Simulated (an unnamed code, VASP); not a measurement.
# B in VASP and in the unnamed code

```
B
1.0
     3.56450    0.00000    0.00000
     0.00000    3.87434    0.00000
    -1.59887    0.00000    3.52470
B
6
Direct
  0.00000 0.00000 0.00000
  0.00000 0.50000 0.50000
  0.42500 0.36000 0.26500
  0.57500 0.86000 0.23500
  0.57500 0.64000 0.73500
  0.42500 0.14000 0.76500
```

Alike in both runs: task relaxation of cell and atoms; functional PBE; k mesh 6 × 4 × 6; occupations gaussian, width 0.1 eV; no spin polarisation.

```csv
,VASP,unnamed code
version,VASP 6.6.1,unnamed code
potentials or method,"VASP PAW PBE potentials, release 64 (B), cutoff 600 eV","scalar-relativistic, plane waves, PAW"
valence electrons in the cell,18,18
```

VASP gave:

- gap on the k mesh at the Fermi level, each at its own relaxed structure (eV): none
- relaxed volume (Å³/atom): 6.73
- relaxed cell length with the largest relative difference (Å): 2.901

Question: Estimate the unnamed code's values.

Answer: gap on the k mesh at the Fermi level, each at its own relaxed structure (eV): none; relaxed volume (Å³/atom): 6.71; relaxed cell length with the largest relative difference (Å): 2.894.

A gap of «none» marks a metal or a gap that the smearing closes.

The k mesh is coarse, so the values compare programs but aren't converged. Noted on VASP's run: the volume moved by over 15 %.
